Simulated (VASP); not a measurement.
# In3GaP4 (P-4m2) in VASP: relaxation of cell and atoms with PBE

Aim: the relaxation of cell and atoms of In3GaP4 with PBE.

Program: VASP 6.6.1. These are calculated values, not measurements. Logs are shortened: lines on timing, memory, paths and dates and some standing lists are left out, and cuts for length are marked.

## 1. The cell of the first run

Symmetry: P-4m2, No. 115, tetragonal system. Conventional cell: a = 3.925 Å, b = 3.925 Å, c = 11.103 Å, α = 90.00°, β = 90.00°, γ = 90.00°. Within 3.2 Å of Ga (site symmetry -4m2) lie 4 P at 2.40 Å. P (site symmetry 2mm) has 2 Ga at 2.40 Å and 2 In at 2.40 Å within 3.2 Å. Within 3.2 Å of P (site symmetry 2mm) lie 4 In at 2.40 Å. In (site symmetry 2mm) has 4 P at 2.40 Å within 3.2 Å. Within 3.2 Å of In (site symmetry -4m2) lie 4 P at 2.40 Å.

## 2. Relaxation of cell and atoms, PBE

Input file INCAR:

```
  PREC = Accurate
  ENCUT = 600
  EDIFF = 1E-7
  ISMEAR = -1
  SIGMA = 0.02
  LREAL = False
  LASPH = True
  NELM = 80
  ALGO = Normal
  ISIF = 3
  LWAVE = False
  LCHARG = False
  GGA = PE
  IBRION = 2
  NSW = 80
  EDIFFG = -0.005
```

Input file KPOINTS:

```
Automatic mesh
0
Gamma
  6 6 2
```

Input file POSCAR:

```
In3GaP4
1.0
    3.9253481376      0.0000000000      0.0000000000
    0.0000000000      3.9253481376      0.0000000000
    0.0000000000      0.0000000000     11.1025611466
Ga P In
1 4 3
Direct
    0.0000000000      0.0000000000      0.0000000000
    0.0000000000      0.5000000000      0.1250000000
    0.5000000000      0.0000000000      0.3750000000
    0.0000000000      0.5000000000      0.6250000000
    0.5000000000      0.0000000000      0.8750000000
    0.5000000000      0.5000000000      0.2500000000
    0.0000000000      0.0000000000      0.5000000000
    0.5000000000      0.5000000000      0.7500000000
```

Potentials or basis: VASP PAW PBE potentials, release 64 (Ga_d, P, In_d).

On the command line:

```bash
cat potpaw_PBE.64/Ga_d/POTCAR potpaw_PBE.64/P/POTCAR potpaw_PBE.64/In_d/POTCAR > POTCAR
mpirun -np 1 vasp_std > vasp.out
```

OUTCAR:

```text
PREC = Accurate
   ENCUT = 600
   EDIFF = 1E-7
   ISMEAR = -1
   LREAL = False
   LASPH = True
   NELM = 80
   ISIF = 3
   GGA = PE
   IBRION = 2
   NSW = 80
   EDIFFG = -0.005

 ion  position               nearest neighbor table
   1  0.000  0.000  0.000-   2 2.40   5 2.40   2 2.40   5 2.40
   2  0.000  0.500  0.125-   1 2.40   6 2.40   1 2.40   6 2.40
   3  0.500  0.000  0.375-   6 2.40   7 2.40   6 2.40   7 2.40
   4  0.000  0.500  0.625-   7 2.40   8 2.40   7 2.40   8 2.40
   5  0.500  0.000  0.875-   1 2.40   8 2.40   8 2.40   1 2.40
   6  0.500  0.500  0.250-   2 2.40   3 2.40   3 2.40   2 2.40   7 3.93   7 3.93   7 3.93   7 3.93

   7  0.000  0.000  0.500-   3 2.40   4 2.40   4 2.40   3 2.40   6 3.93   6 3.93   8 3.93   8 3.93
                             6 3.93   8 3.93   6 3.93   8 3.93
   8  0.500  0.500  0.750-   4 2.40   5 2.40   5 2.40   4 2.40   7 3.93   7 3.93   7 3.93   7 3.93

  LATTYP: Found a simple tetragonal cell.
 ALAT       =     3.9253481376
 C/A-ratio  =     2.8284271248

  Lattice vectors:

 A1 = (   3.9253481376,   0.0000000000,   0.0000000000)
 A2 = (   0.0000000000,   3.9253481376,   0.0000000000)
 A3 = (   0.0000000000,   0.0000000000,  11.1025611466)

Analysis of symmetry for initial positions (statically):
=====================================================================
 Subroutine PRICEL returns:
 Original cell was already a primitive cell.

 Routine SETGRP: Setting up the symmetry group for a
 simple tetragonal supercell.

 Subroutine GETGRP returns: Found  8 space group operations
 (whereof  8 operations were pure point group operations)
 out of a pool of 16 trial point group operations.

The static configuration has the point symmetry D_2d.

Analysis of symmetry for dynamics (positions and initial velocities):
=====================================================================
 Subroutine PRICEL returns:
 Original cell was already a primitive cell.

 Routine SETGRP: Setting up the symmetry group for a
 simple tetragonal supercell.

 Subroutine GETGRP returns: Found  8 space group operations
 (whereof  8 operations were pure point group operations)
 out of a pool of 16 trial point group operations.

The dynamic configuration has the point symmetry D_2d.

 Subroutine INISYM returns: Found  8 space group operations
 (whereof  8 operations are pure point group operations),
 and found     1 'primitive' translations

----------------------------------------------------------------------------------------

                                     Primitive cell

  volume of cell :     171.0722

  direct lattice vectors                    reciprocal lattice vectors
     3.925348138  0.000000000  0.000000000     0.254754474  0.000000000  0.000000000
     0.000000000  3.925348138  0.000000000     0.000000000  0.254754474  0.000000000
     0.000000000  0.000000000 11.102561147     0.000000000  0.000000000  0.090069308

  length of vectors
     3.925348138  3.925348138 11.102561147     0.254754474  0.254754474  0.090069308

  position of ions in fractional coordinates (direct lattice)
     0.000000000  0.000000000  0.000000000
     0.000000000  0.500000000  0.125000000
     0.500000000  0.000000000  0.375000000
     0.000000000  0.500000000  0.625000000
     0.500000000  0.000000000  0.875000000
     0.500000000  0.500000000  0.250000000
     0.000000000  0.000000000  0.500000000
     0.500000000  0.500000000  0.750000000

  ion indices of the primitive-cell ions
   primitive index   ion index
                 1           1
                 2           2
                 3           3
                 4           4
                 5           5
                 6           6
                 7           7
                 8           8

----------------------------------------------------------------------------------------

 KPOINTS: Automatic mesh

Automatic generation of k-mesh.
 Grid dimensions read from file:
 generate k-points for:    6    6    2

 Generating k-lattice:

  Cartesian coordinates                     Fractional coordinates (reciprocal lattice)
     0.042459079  0.000000000  0.000000000     0.166666667  0.000000000  0.000000000
     0.000000000  0.042459079  0.000000000     0.000000000  0.166666667  0.000000000
     0.000000000  0.000000000  0.045034654     0.000000000  0.000000000  0.500000000

  Length of vectors
     0.042459079  0.042459079  0.045034654

  Shift w.r.t. Gamma in fractional coordinates (k-lattice)
     0.000000000  0.000000000  0.000000000

 Subroutine IBZKPT returns following result:
 ===========================================

 Found     20 irreducible k-points:

 Following reciprocal coordinates:
            Coordinates               Weight
  0.000000  0.000000  0.000000      1.000000
  0.166667  0.000000  0.000000      4.000000
  0.333333  0.000000  0.000000      4.000000
  0.500000  0.000000  0.000000      2.000000
  0.166667  0.166667  0.000000      4.000000
  0.333333  0.166667  0.000000      8.000000
[... 12 lines left out ...]
  0.500000  0.333333  0.500000      4.000000
  0.500000  0.500000  0.500000      1.000000
   k-points           NKPTS =     20   k-points in BZ     NKDIM =     20   number of bands    NBANDS=     43
   number of dos      NEDOS =    301   number of ions     NIONS =      8
   total plane-waves  NPLWV =  92160
   dimension x,y,z NGX =    32 NGY =   32 NGZ =   90
   dimension x,y,z NGXF=    64 NGYF=   64 NGZF=  180
   ions per type =               1   4   3
   NGX,Y,Z   is equivalent  to a cutoff of  13.55, 13.55, 13.48 a.u.
   NGXF,Y,Z  is equivalent  to a cutoff of  27.11, 27.11, 26.95 a.u.
 SYSTEM =  unknown system
   PREC   = accura    normal or accurate (medium, high low for compatibility)
   ISTART =      0    job   : 0-new  1-cont  2-samecut
   ICHARG =      2    charge: 1-file 2-atom 10-const
   ISPIN  =      1    spin polarized calculation?
   LNONCOLLINEAR =      F non collinear calculations
   LSORBIT =      F    spin-orbit coupling
   LASPH  =      T    aspherical Exc in radial PAW
   ENCUT  =  600.0 eV  44.10 Ry    6.64 a.u.   7.84  7.84 22.17*2*pi/ulx,y,z
   NELM   =     80;   NELMIN=  2; NELMDL= -5     # of ELM steps
   EDIFF  = 0.1E-06   stopping-criterion for ELM
   LREAL  =      F    real-space projection
   EDIFFG = -.5E-02   stopping-criterion for IOM
   NSW    =     80    number of steps for IOM
   IBRION =      2    ionic relax: 0-MD 1-quasi-New 2-CG
   NFREE  =      1    steps in history (QN), initial steepest desc. (CG)
   ISIF   =      3    stress and relaxation
   ISYM   =      2    0-nonsym 1-usesym 2-fastsym
   POTIM  = 0.5000    time-step for ionic-motion
   TEBEG  =    0.0;   TEEND  =   0.0 temperature during run
   PSTRESS=    0.0 pullay stress
   NELECT =      72.0000    total number of electrons
   NUPDOWN=      -1.0000    fix difference up-down
   EMIN   =  10.00;   EMAX   =-10.00  energy-range for DOS
   EFERMI =   0.00;   METHOD = LEGACY
   ISMEAR =    -1;   SIGMA  =   0.02  broadening in eV -4-tet -1-fermi 0-gaus
   EFERMI_NEDOS =   21; number of points for ismear=-14 and -15
   IALGO  =     38    algorithm
   IMIX   =      4    mixing-type and parameters
     AMIX     =   0.40;   BMIX     =  1.00
     AMIX_MAG =   1.60;   BMIX_MAG =  1.00
  volume/ion in A,a.u.               =      21.38       144.31
  Fermi-wavevector in a.u.,A,eV,Ry     =   1.226853  2.318416 20.479054  1.505168
  Thomas-Fermi vector in A             =   2.361838
   LORBIT       =      0    0 simple, 1 ext, 2 COOP (PROOUT), +10 PAW based schemes
   GGA     = PE    functional components
   LHFCALC =     F    Hartree Fock is set to
   AEXX    =    0.0000 exact exchange contribution
   IVDW    =     0    specifies the selected vdW correction
   LEPSILON=     F    determine dielectric tensor
   LRPA    =     F    only Hartree local field effects (RPA)
 conjugate gradient relaxation of ions
 non-spin polarized calculation
  energy-cutoff  :      600.00
  volume of cell :      171.07
 maximum number of plane-waves:      5772
 NGX is ok and might be reduce to    32
   NGX = 15   NGY = 15   NGZ = 45

--------------------------------------- Ionic step        1  -------------------------------------------

 number of electron      71.9999973 magnetization

 Free energy of the ion-electron system (eV)
  ---------------------------------------------------
  ext. energy  EPLUGINS =         0.00000000
  ---------------------------------------------------
  free energy    TOTEN  =       -32.73060233 eV

  energy without entropy =      -32.73060233  energy(sigma->0) =      -32.73060233

------------------------ aborting loop because EDIFF is reached ----------------------------------------

  FORCE on cell =-STRESS in cart. coord.  units (eV):
  Direction    XX          YY          ZZ          XY          YZ          ZX
  --------------------------------------------------------------------------------------
  -------------------------------------------------------------------------------------
  Total       16.0164541     16.0164541     15.8114271      0.0000000      0.0000000      0.0000000
  in kB      150.0021288    150.0021288    148.0819477      0.0000000      0.0000000      0.0000000
  external PRESSURE =     149.3620685 kB  Pullay stress =       0.0000000 kB
[... 29 lines left out ...]
--------------------------------------- Ionic step        2  -------------------------------------------

 number of electron      71.9999996 magnetization

 E-fermi :   3.5070     XC(G=0):  -8.6985

 val. band max:        3.4992244442   @ k =   0.0000   0.0000   0.0000
 cond. band min:       4.4300795788   @ k =   0.5000   0.0000   0.0000
 fundamental gap:      0.9308551346
 Fermi energy:         3.5070485502

 k-point     1 :       0.0000    0.0000    0.0000
  band No.  band energies     occupation
      1     -10.8855      2.00000
      2     -10.8627      2.00000
      3     -10.8627      2.00000
      4     -10.8446      2.00000
      5     -10.8150      2.00000
      6     -10.6371      2.00000
[... 986 lines left out ...]
  FREE ENERGIE OF THE ION-ELECTRON SYSTEM (eV)
  ---------------------------------------------------
  free  energy   TOTEN  =       -34.0662864552 eV

  energy  without entropy=      -34.0662863945  energy(sigma->0) =      -34.06628642

[... ionic steps 4 to 13 ...]

--------------------------------------- Ionic step       14  -------------------------------------------

 number of electron      71.9999968 magnetization

------------------------ aborting loop because EDIFF is reached ----------------------------------------
[... 79 lines left out ...]
--------------------------------------- Ionic step       16  -------------------------------------------

 number of electron      71.9999968 magnetization

 Free energy of the ion-electron system (eV)
  ---------------------------------------------------
  ext. energy  EPLUGINS =         0.00000000
  ---------------------------------------------------
  free energy    TOTEN  =       -34.17549387 eV

  energy without entropy =      -34.17549385  energy(sigma->0) =      -34.17549386

 E-fermi :   4.9578     XC(G=0):  -9.2181

 val. band max:        4.6671112813   @ k =   0.0000   0.0000   0.0000
 cond. band min:       5.2340967983   @ k =   0.0000   0.0000   0.0000
 fundamental gap:      0.5669855170
 Fermi energy:         4.9577601912

 k-point     1 :       0.0000    0.0000    0.0000
  band No.  band energies     occupation
      1      -9.9622      2.00000
      2      -9.9122      2.00000
      3      -9.9122      2.00000
      4      -9.8837      2.00000
      5      -9.8305      2.00000
      6      -9.6153      2.00000
[... 944 lines left out ...]
  FREE ENERGIE OF THE ION-ELECTRON SYSTEM (eV)
  ---------------------------------------------------
  free  energy   TOTEN  =       -34.1754938711 eV

  energy  without entropy=      -34.1754938542  energy(sigma->0) =      -34.17549386

 reached required accuracy - stopping structural energy minimisation
```

Run time: 41 min. Hardware: 1 thread of Oxide Virtual Turin-like, shared host; peak memory 0.37 GiB.

Results:

* Free energy: -34.1755 eV
* Relaxed volume: 24.98 Å³/atom
* Relaxed cell: a = 4.128 Å, b = 4.128 Å, c = 11.725 Å, α = 90.00°, β = 90.00°, γ = 90.00°
* Space group after relaxing (to 0.05 Å): P-4m2 (No. 115)
* Energy gained by relaxing: 180.6 meV/atom
* Ionic steps: 16
* Pressure after relaxing: 0.0 GPa
* Largest force after relaxing: 0.005 eV/Å
* Band gap on the k mesh: 0.57 eV, direct

Forces in eV/Å, atoms in the order of the input:
```
Ga   0.000  0.000  0.000
P    0.000  0.000 -0.002
P    0.000  0.000  0.005
P    0.000  0.000 -0.005
P    0.000  0.000  0.002
In   0.000  0.000  0.002
In   0.000  0.000  0.000
In   0.000  0.000 -0.002
```

Step by step:
```csv
step,energy change (eV),largest force (eV/Å),pressure (GPa),volume (Å³)
1,0.0000,1.8944,14.94,171.07
2,-0.8921,0.3916,-5.45,225.33
3,-1.3357,0.5970,-0.39,202.12
4,-1.3355,0.6150,-0.18,201.46
5,-1.3749,0.4241,-0.05,200.68
6,-1.4197,0.3081,0.47,198.46
7,-1.4373,0.1908,-0.33,200.84
8,-1.4377,0.1707,-0.47,201.27
9,-1.4442,0.0467,0.22,199.05
10,-1.4446,0.0389,0.08,199.50
11,-1.4448,0.0116,-0.04,199.89
12,-1.4448,0.0105,-0.02,199.81
13,-1.4449,0.0067,0.01,199.73
14,-1.4449,0.0076,0.02,199.71
15,-1.4449,0.0057,0.00,199.77
16,-1.4449,0.0046,-0.01,199.80
```

Final structure:
```
Ga P In
1.0
     4.12814    0.00000    0.00000
     0.00000    4.12814    0.00000
     0.00000    0.00000   11.72459
Ga P In
1 4 3
Cartesian
  0.0000 0.0000 0.0000
  0.0000 2.0641 1.2953
  2.0641 0.0000 4.3422
  0.0000 2.0641 7.3824
  2.0641 0.0000 10.4293
  2.0641 2.0641 2.8237
  0.0000 0.0000 5.8623
  2.0641 2.0641 8.9009
```

Caveat: the volume moved by over 15 % at a fixed basis, so the end points are rough; spin-orbit coupling is left out, which moves the levels of the heavy elements.
